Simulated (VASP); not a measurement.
# Ge (Pm-3m) in VASP: a series of runs, part 3 of 3

VASP 6.6.1. Earlier steps stand in the parts before.

## (5) Electric field gradients, PBE, non-collinear spin, zero start, spin-orbit coupling

INCAR

```
SYSTEM = Ge
PREC     = Accurate       ! precision mode
ENCUT    = 520            ! plane-wave cutoff, eV
EDIFF    = 1E-8           ! SCF threshold, eV
ISMEAR   = -1             ! smearing method
SIGMA    = 0.05           ! smearing width, eV
LREAL    = .FALSE.        ! projectors in reciprocal space
LASPH    = .TRUE.         ! aspherical terms in the spheres
NELM     = 150            ! most SCF steps
ALGO     = Normal         ! electronic algorithm
ISIF     = 2              ! what is computed and relaxed
LWAVE    = .FALSE.        ! write WAVECAR
LCHARG   = .FALSE.        ! write CHGCAR
MAGMOM   = 0 0 0          ! initial moments
LORBIT   = 11             ! projections on sites
LSORBIT  = .TRUE.         ! spin-orbit coupling
GGA_COMPAT= .FALSE.      
LORBMOM  = .TRUE.       
GGA      = PE             ! functional
LEFG     = .TRUE.       
NBANDS   = 25             ! bands
```

KPOINTS

```
Automatic mesh
0
G
  13 13 13
  0 0 0
```

POSCAR

```
Ge
1.0
    2.7120740320      0.0000000000      0.0000000000
    0.0000000000      2.7120740320      0.0000000000
    0.0000000000      0.0000000000      2.7120740320
Ge
1
Direct
    0.0000000000      0.0000000000      0.0000000000
```

Potentials or basis: VASP PAW PBE potentials, release 64 (Ge_d).

On the command line:

```
$ cat potpaw_PBE.64/Ge_d/POTCAR > POTCAR
$ mpirun -np 1 vasp_ncl > vasp.out
```

OUTCAR:

```text
SYSTEM = Ge
   PREC = Accurate
   ENCUT = 520
   EDIFF = 1E-8
   ISMEAR = -1
   LREAL = .FALSE.
   LASPH = .TRUE.
   NELM = 150
   ISIF = 2
   LORBIT = 11
   LSORBIT = .TRUE.
   GGA = PE

 ion  position               nearest neighbor table
   1  0.000  0.000  0.000-

  LATTYP: Found a simple cubic cell.
 ALAT       =     2.7120740320

  Lattice vectors:

 A1 = (   2.7120740320,   0.0000000000,   0.0000000000)
 A2 = (   0.0000000000,   2.7120740320,   0.0000000000)
 A3 = (   0.0000000000,   0.0000000000,   2.7120740320)

Analysis of symmetry for initial positions (statically):
=====================================================================
 Subroutine PRICEL returns:
 Original cell was already a primitive cell.

 Routine SETGRP: Setting up the symmetry group for a
 simple cubic supercell.

 Subroutine GETGRP returns: Found 48 space group operations
 (whereof 48 operations were pure point group operations)
 out of a pool of 48 trial point group operations.

The static configuration has the point symmetry O_h .

Analysis of symmetry for dynamics (positions and initial velocities):
=====================================================================
 Subroutine PRICEL returns:
 Original cell was already a primitive cell.

 Routine SETGRP: Setting up the symmetry group for a
 simple cubic supercell.

 Subroutine GETGRP returns: Found 48 space group operations
 (whereof 48 operations were pure point group operations)
 out of a pool of 48 trial point group operations.

The dynamic configuration has the point symmetry O_h .

Analysis of structural, dynamic, and magnetic symmetry:
=====================================================================
 Subroutine PRICEL returns:
[... 868 lines left out ...]
---------------------------------------------------------------------
 ion       V_xx      V_yy      V_zz      V_xy      V_xz      V_yz
---------------------------------------------------------------------
   1       0.000     0.000     0.000    -0.000     0.000    -0.000
---------------------------------------------------------------------

 Electric field gradients after diagonalization (V/A^2)
 (convention: |V_zz| > |V_xx| > |V_yy|)
----------------------------------------------------------------------
 ion       V_xx      V_yy      V_zz     asymmetry (V_yy - V_xx)/ V_zz
----------------------------------------------------------------------
   1       0.000     0.000     0.000      -0.116
----------------------------------------------------------------------

           NMR quadrupolar parameters

 Cq : quadrupolar parameter    Cq=e*Q*V_zz/h
 eta: asymmetry parameters     (V_yy - V_xx)/ V_zz
 Q  : nuclear electric quadrupole moment in mb (millibarn)
----------------------------------------------------------------------
 ion       Cq(MHz)       eta       Q (mb)
----------------------------------------------------------------------
   1       0.000      -0.116       1.000
----------------------------------------------------------------------

 orbital moment (x)

 # of ion     p       d       tot
 ----------------------------------------
  1         0.000  -0.000  -0.000
 ----------------------------------------
            0.000  -0.000  -0.000

 orbital moment (y)

 # of ion     p       d       tot
 ----------------------------------------
  1         0.000   0.000   0.000
 ----------------------------------------
            0.000   0.000   0.000

 orbital moment (z)

 # of ion     p       d       tot
 ----------------------------------------
  1         0.000   0.000   0.000
 ----------------------------------------
            0.000   0.000   0.000

 Spin-Orbit-Coupling matrix elements

 Ion:    1  E_soc:     -0.0191707
 l=   1
     0.0000000    -0.0022656    -0.0022656
    -0.0022656     0.0000000    -0.0022656
    -0.0022656    -0.0022656     0.0000000
 l=   2
     0.0000000    -0.0001889     0.0000000    -0.0001889    -0.0007405
    -0.0001889     0.0000000    -0.0005554    -0.0001889    -0.0001851
     0.0000000    -0.0005554     0.0000000    -0.0005554     0.0000000
    -0.0001889    -0.0001889    -0.0005554     0.0000000    -0.0001851
    -0.0007405    -0.0001851     0.0000000    -0.0001851     0.0000000
 l=   3
     0.0000000     0.0000000     0.0000000     0.0000000     0.0000000     0.0000000     0.0000000
     0.0000000     0.0000000     0.0000000     0.0000000     0.0000000     0.0000000     0.0000000
     0.0000000     0.0000000     0.0000000     0.0000000     0.0000000     0.0000000     0.0000000
     0.0000000     0.0000000     0.0000000     0.0000000     0.0000000     0.0000000     0.0000000
     0.0000000     0.0000000     0.0000000     0.0000000     0.0000000     0.0000000     0.0000000
     0.0000000     0.0000000     0.0000000     0.0000000     0.0000000     0.0000000     0.0000000
     0.0000000     0.0000000     0.0000000     0.0000000     0.0000000     0.0000000     0.0000000

 total charge

# of ion       s       p       d       tot
------------------------------------------
    1        1.206   1.026  10.016  12.249

 magnetization (x)

# of ion       s       p       d       tot
------------------------------------------
    1        0.000  -0.000   0.000  -0.000

 magnetization (y)

# of ion       s       p       d       tot
------------------------------------------
    1        0.000   0.000   0.000   0.000

 magnetization (z)

# of ion       s       p       d       tot
------------------------------------------
    1       -0.000   0.000  -0.000  -0.000
```

Run time: 26 s. Hardware: 1 thread of Intel Xeon 6975P-C (Granite Rapids), shared host; peak memory 0.19 GiB.

Results:

```
Free energy                                           : -4.2896 eV
Pressure                                              : 0.0 GPa
Net moment                                            : 0.00 μB per cell
Largest electric field gradient by atom               : zero within the noise of the run
Valence electrons inside the program's atomic spheres : Ge 12.25
```

Moments on the atoms (μB; x, y, z):
```
Ge  0.00 0.00 0.00
```

## (6) Electric field gradients, r2SCAN

POSCAR is that of step 5.

INCAR.step1

```
SYSTEM = Ge
PREC     = Accurate       ! precision mode
ENCUT    = 520            ! plane-wave cutoff, eV
ISMEAR   = -1             ! smearing method
SIGMA    = 0.05           ! smearing width, eV
LREAL    = .FALSE.        ! projectors in reciprocal space
LASPH    = .TRUE.         ! aspherical terms in the spheres
NELM     = 60             ! most SCF steps
ISYM     = 0            
NBANDS   = 13             ! bands
GGA      = PE             ! functional
ALGO     = Normal         ! electronic algorithm
EDIFF    = 1E-4           ! SCF threshold, eV
LWAVE    = .TRUE.         ! write WAVECAR
LCHARG   = .FALSE.        ! write CHGCAR
```

INCAR.step2

```
SYSTEM = Ge
PREC     = Accurate       ! precision mode
ENCUT    = 520            ! plane-wave cutoff, eV
EDIFF    = 1E-8           ! SCF threshold, eV
ISMEAR   = -1             ! smearing method
SIGMA    = 0.05           ! smearing width, eV
LREAL    = .FALSE.        ! projectors in reciprocal space
LASPH    = .TRUE.         ! aspherical terms in the spheres
NELM     = 60             ! most SCF steps
ALGO     = Normal         ! electronic algorithm
ISIF     = 2              ! what is computed and relaxed
LWAVE    = .FALSE.        ! write WAVECAR
LCHARG   = .FALSE.        ! write CHGCAR
METAGGA  = R2SCAN         ! meta-GGA
LMIXTAU  = .TRUE.       
LEFG     = .TRUE.       
ISYM     = 0            
NBANDS   = 13             ! bands
ISTART   = 1
```

KPOINTS is that of step 5.

Potentials or basis: VASP PAW PBE potentials, release 64 (Ge_d).

On the command line:

```
$ cat potpaw_PBE.64/Ge_d/POTCAR > POTCAR
$ cp INCAR.step1 INCAR
$ mpirun -np 1 vasp_std > vasp.out
$ cp INCAR.step2 INCAR
$ mpirun -np 1 vasp_std > vasp.out
```

OUTCAR:

```text
SYSTEM = Ge
   PREC = Accurate
   ENCUT = 520
   EDIFF = 1E-8
   ISMEAR = -1
   LREAL = .FALSE.
   LASPH = .TRUE.
   NELM = 60
   ISIF = 2
   METAGGA = R2SCAN
   ISYM = 0
   ISTART = 1

 ion  position               nearest neighbor table
   1  0.000  0.000  0.000-

IMPORTANT INFORMATION: All symmetrisations will be switched off!
NOSYMM: (Re-)initialisation of all symmetry stuff for point group C_1.

----------------------------------------------------------------------------------------

                                     Primitive cell

  volume of cell :      19.9482

  direct lattice vectors                    reciprocal lattice vectors
     2.712074032  0.000000000  0.000000000     0.368721498  0.000000000  0.000000000
     0.000000000  2.712074032  0.000000000     0.000000000  0.368721498  0.000000000
     0.000000000  0.000000000  2.712074032     0.000000000  0.000000000  0.368721498

  length of vectors
     2.712074032  2.712074032  2.712074032     0.368721498  0.368721498  0.368721498

  position of ions in fractional coordinates (direct lattice)
     0.000000000  0.000000000  0.000000000

  ion indices of the primitive-cell ions
   primitive index   ion index
                 1           1

----------------------------------------------------------------------------------------

 KPOINTS: Automatic mesh

Automatic generation of k-mesh.
 Grid dimensions read from file:
 generate k-points for:   13   13   13

 Generating k-lattice:

  Cartesian coordinates                     Fractional coordinates (reciprocal lattice)
[... 125 lines left out ...]
     10      16.2419      0.00000
     11      16.2419      0.00000
     12      19.4053      0.00000
     13      35.6035      0.00000
[... 354 lines left out ...]
  band No.  band energies     occupation
      1     -19.6131      2.00000
      2     -19.6023      2.00000
      3     -19.3672      2.00000
      4     -19.3631      2.00000
      5     -19.3627      2.00000
      6      -7.3127      2.00000
      7      10.9155      0.00000
      8      11.3848      0.00000
      9      12.9235      0.00000
     10      17.0173      0.00000
     11      18.4683      0.00000
     12      20.5425      0.00000
     13      30.6458      0.00000

 [... further k-points ...]

------------------------ aborting loop because EDIFF is reached ----------------------------------------

  FORCE on cell =-STRESS in cart. coord.  units (eV):
  Direction    XX          YY          ZZ          XY          YZ          ZX
  --------------------------------------------------------------------------------------
  -------------------------------------------------------------------------------------
  Total       -0.3323209     -0.3323208     -0.3323210      0.0000000      0.0000000     -0.0000000
  in kB      -26.6909230    -26.6909182    -26.6909302      0.0000003      0.0000025     -0.0000028
  external PRESSURE =     -26.6909238 kB  Pullay stress =       0.0000000 kB

 VOLUME and BASIS-vectors are now :
 -----------------------------------------------------------------------------
  energy-cutoff  :      520.00
  volume of cell :       19.95
      direct lattice vectors                 reciprocal lattice vectors
     2.712074032  0.000000000  0.000000000     0.368721498  0.000000000  0.000000000
     0.000000000  2.712074032  0.000000000     0.000000000  0.368721498  0.000000000
     0.000000000  0.000000000  2.712074032     0.000000000  0.000000000  0.368721498

 POSITION                                       TOTAL-FORCE (eV/Angst)
 -----------------------------------------------------------------------------------
      0.00000      0.00000      0.00000         0.000000     -0.000000     -0.000000
 -----------------------------------------------------------------------------------
    total drift:                                0.000000     -0.000000     -0.000000

  FREE ENERGIE OF THE ION-ELECTRON SYSTEM (eV)
  ---------------------------------------------------
  free  energy   TOTEN  =       -13.5235450660 eV

  energy  without entropy=      -13.5202523086  energy(sigma->0) =      -13.52189869

 Electric field gradients (V/A^2)
---------------------------------------------------------------------
 ion       V_xx      V_yy      V_zz      V_xy      V_xz      V_yz
---------------------------------------------------------------------
   1       0.000     0.000    -0.000     0.000    -0.000     0.000
---------------------------------------------------------------------

 Electric field gradients after diagonalization (V/A^2)
 (convention: |V_zz| > |V_xx| > |V_yy|)
----------------------------------------------------------------------
 ion       V_xx      V_yy      V_zz     asymmetry (V_yy - V_xx)/ V_zz
----------------------------------------------------------------------
   1      -0.000    -0.000     0.000       0.648
----------------------------------------------------------------------

           NMR quadrupolar parameters

 Cq : quadrupolar parameter    Cq=e*Q*V_zz/h
 eta: asymmetry parameters     (V_yy - V_xx)/ V_zz
 Q  : nuclear electric quadrupole moment in mb (millibarn)
----------------------------------------------------------------------
 ion       Cq(MHz)       eta       Q (mb)
----------------------------------------------------------------------
   1       0.000       0.648       1.000
----------------------------------------------------------------------
```

OUTCAR.step1:

```text
SYSTEM = Ge
   PREC = Accurate
   ENCUT = 520
   ISMEAR = -1
   LREAL = .FALSE.
   LASPH = .TRUE.
[... 563 lines left out ...]
 -----------------------------------------------------------------------------------
      0.00000      0.00000      0.00000         0.000028     -0.000007      0.000017
 -----------------------------------------------------------------------------------
    total drift:                                0.000028     -0.000007      0.000017

  FREE ENERGIE OF THE ION-ELECTRON SYSTEM (eV)
  ---------------------------------------------------
  free  energy   TOTEN  =        -4.2801213520 eV

  energy  without entropy=       -4.2756573968  energy(sigma->0) =       -4.27788937
```

Wall time 4.4 min (1 thread of Intel Xeon 6975P-C (Granite Rapids), shared host); peak memory 0.35 GiB.

What came out:

- Free energy: -13.5235 eV
- Pressure: -2.7 GPa
- Band gap on the k mesh: zero (bands 7 and 8 overlap by 9.31 eV)
- Largest electric field gradient by atom: zero within the noise of the run

Levels at points of the mesh, in eV from the Fermi level:
```csv
k point,band 5,band 6,band 7,band 8,band 9,band 10
"(0.00, 0.00, 0.00)",-25.18,-13.38,6.86,6.86,6.86,10.42
```

Caveat: the PAW data sets were made with another functional, which shifts forces and pressure a little.

## (7) Summary

```tsv
level	potentials or basis	spin	gap on the mesh (eV)	pressure (GPa)
LDA	VASP PAW LDA potentials, release 64 (Ge_d)	off	none	-5.0
PBEsol	VASP PAW PBE potentials, release 64 (Ge_d)	off	none	-3.4
r2SCAN	VASP PAW PBE potentials, release 64 (Ge_d)	off	none	-2.7
PBE	VASP PAW PBE potentials, release 64 (Ge_d)	non-collinear, zero start, SOC	-	0.0
```

Alike in all rows: task electric field gradients; cell as given; k mesh 13 × 13 × 13; cutoff (eV) 520; smearing fermi-dirac 0.05 eV.

Caveats: the cell stands under tension (at least some runs); the PAW data sets were made with another functional, which shifts forces and pressure a little (at least some runs).

Total energies depend on the potentials used, so only differences within one code and one set of settings carry meaning.
